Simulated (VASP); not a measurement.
Set up this calculation in VASP 6.6.1, as the native input.

* Task: single point
* Functional: r2SCAN
* Potentials or basis: VASP PAW PBE potentials, release 64 (Ca_sv, F)
* Cutoff: 660 eV
* k mesh: 8 × 8 × 8
* Occupations: fermi-dirac, width 0.05 eV
* Spin: no spin polarisation
* Dipole correction: no
* Further INCAR settings: ALGO = Normal; EDIFF = 1e-06; NBANDS = 19

CaF2:

```
Ca F
1.0
     0.00000    2.76694    2.76694
     2.76694    0.00000    2.76694
     2.76694    2.76694    0.00000
Ca F
1 2
Direct
  0.00000 0.00000 0.00000
  0.75000 0.75000 0.75000
  0.25000 0.25000 0.25000
```

The input as run:

POSCAR

```
CaF2
1.0
    0.0000000000      2.7669383318      2.7669383318
    2.7669383318      0.0000000000      2.7669383318
    2.7669383318      2.7669383318      0.0000000000
Ca F
1 2
Direct
    0.0000000000      0.0000000000      0.0000000000
    0.7500000000      0.7500000000      0.7500000000
    0.2500000000      0.2500000000      0.2500000000
```

INCAR.step1

```
SYSTEM = CaF2
PREC = Accurate ; ENCUT = 660
ISMEAR = -1 ; SIGMA = 0.05
LREAL = .False. ; LASPH = .True.
NELM = 120 ; NBANDS = 19
GGA = PE ; ALGO = Normal
EDIFF = 1E-5 ; LWAVE = .True.
LCHARG = .False. ; GGA_COMPAT = .False.
```

INCAR.step2

```
SYSTEM = CaF2
PREC = Accurate ; ENCUT = 660
EDIFF = 1E-6 ; ISMEAR = -1
SIGMA = 0.05 ; LREAL = .False.
LASPH = .True. ; NELM = 120
ALGO = Normal ; ISIF = 2
LWAVE = .False. ; LCHARG = .False.
METAGGA = R2SCAN ; LMIXTAU = .True.
NBANDS = 19 ; ISTART = 1
GGA_COMPAT = .False.
```

KPOINTS

```
Automatic mesh
0
Gamma
  8 8 8
  0 0 0
```

Potentials or basis: VASP PAW PBE potentials, release 64 (Ca_sv, F).

The run is started by

```sh
$ cat potpaw_PBE.64/Ca_sv/POTCAR potpaw_PBE.64/F/POTCAR > POTCAR
$ cp INCAR.step1 INCAR
$ mpirun -np 1 vasp_std > vasp.out
$ cp INCAR.step2 INCAR
$ mpirun -np 1 vasp_std > vasp.out
```

Results of the run:

```
Pressure               : -3.9 GPa
Band gap on the k mesh : 7.72 eV (least direct gap 7.97 eV)
```

Caveat: the cell stands under tension; the PAW data sets were made with another functional, which shifts forces and pressure a little.

Wall time 3 min on 1 thread of Intel Xeon 8259CL, with other jobs on the host, peak memory 0.23 GiB.
